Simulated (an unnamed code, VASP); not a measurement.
# MoS2: VASP beside the unnamed code

The input INCAR:

```
SYSTEM = MoS2
  ALGO = Normal
  EDIFF = 1E-6
  ENCUT = 520
  GGA = PS
  ISIF = 2
  ISMEAR = -1
  LASPH = .True.
  LCHARG = .False.
  LREAL = .False.
  LWAVE = .False.
  NBANDS = 20
  NELM = 80
  PREC = Accurate
  SIGMA = 0.05
```

KPOINTS

```
k-points
0
Gamma
  13 13 13
  0 0 0
```

POSCAR

```
MoS2
1.0
    1.6518644534      0.9901279603      6.1482758001
   -1.5111362602      0.9584979531      6.1166457930
    0.0429717069     -1.7649260134      6.1050684069
Mo S
1 2
Direct
    0.0000000000      0.0000000000      0.0000000000
    0.7484000000      0.7484000000      0.7484000000
    0.5849000000      0.5849000000      0.5849000000
```

Input for the unnamed code:

```yaml
crystal:
  lattice:
    - [1.6518644534, 0.9901279603, 6.1482758001]
    - [-1.5111362602, 0.9584979531, 6.116645793]
    - [0.0429717069, -1.7649260134, 6.1050684069]
  atoms:
    - { symbol: Mo, position: [0.0, 0.0, 0.0] }
    - { symbol: S, position: [0.7484, 0.7484, 0.7484] }
    - { symbol: S, position: [0.5849, 0.5849, 0.5849] }
kpoints:
  mp_grid: { grid: [13, 13, 13] }
  band_path:
    path:
      - [0.0, 0.0, 0.0]
      - [-0.5, -0.5, -0.5]
      - [0.5, 0.0, 0.0]
      - [0.0, 0.0, 0.0]
      - [0.0, 0.0, 0.5]
      - [0.0, -0.5, 0.0]
      - [0.0, 0.0, 0.0]
      - [0.5, 0.0, 0.5]
      - [-0.5, -0.5, 0.0]
    npoints: 5
scf:
  occupations: { method: fermi_dirac, width: 0.05 }
hamiltonian:
  xc: pbesol
  pseudopotentials: { kind: all_electron, lapw: { basis_error: 0.0005 } }
output:
  forces: true
  stress: true
  eigenvalues: true
```

Change from the starting cell: equal xy, yz and zx shear strains of +2 %.

Alike in both runs: task single point; functional PBEsol; k mesh 13 × 13 × 13; occupations fermi-dirac, width 0.05 eV; no spin polarisation.

```csv
,VASP,unnamed code
version,VASP 6.6.1,unnamed code
potentials or method,"VASP PAW PBE potentials, release 64 (Mo_sv, S), cutoff 520 eV","all-electron LAPW, scalar-relativistic"
```

```tsv
	VASP	unnamed code	unnamed code less VASP
pressure (GPa)	4.4	4.5	+0.05
traceless stress, the component that is largest in VASP (GPa)	5.07	5.09	+0.014
rms of the force components (eV/Å)	0.535	0.536	+0.0013
```

VASP's potentials were made for PBE, not for PBEsol. Atom by atom the forces differ by 0.001 eV/Å (rms over components). The unnamed code ran all-electron here, and VASP with PAW potentials.

Time and hardware:

- unnamed code: 15 min of wall time on 1 thread of an Intel Xeon Platinum 8488C (Sapphire Rapids), started by `dft run input.yaml --threads 1 --pin off --max-ram 6144MiB --backend cpu --events-out ev --progress --plain --runs-dir out`.

Each time is that of a single run on a shared host, so it is rough. A time includes anything else that the run computed. The unnamed code was a development build. These times show the scale of the cost.
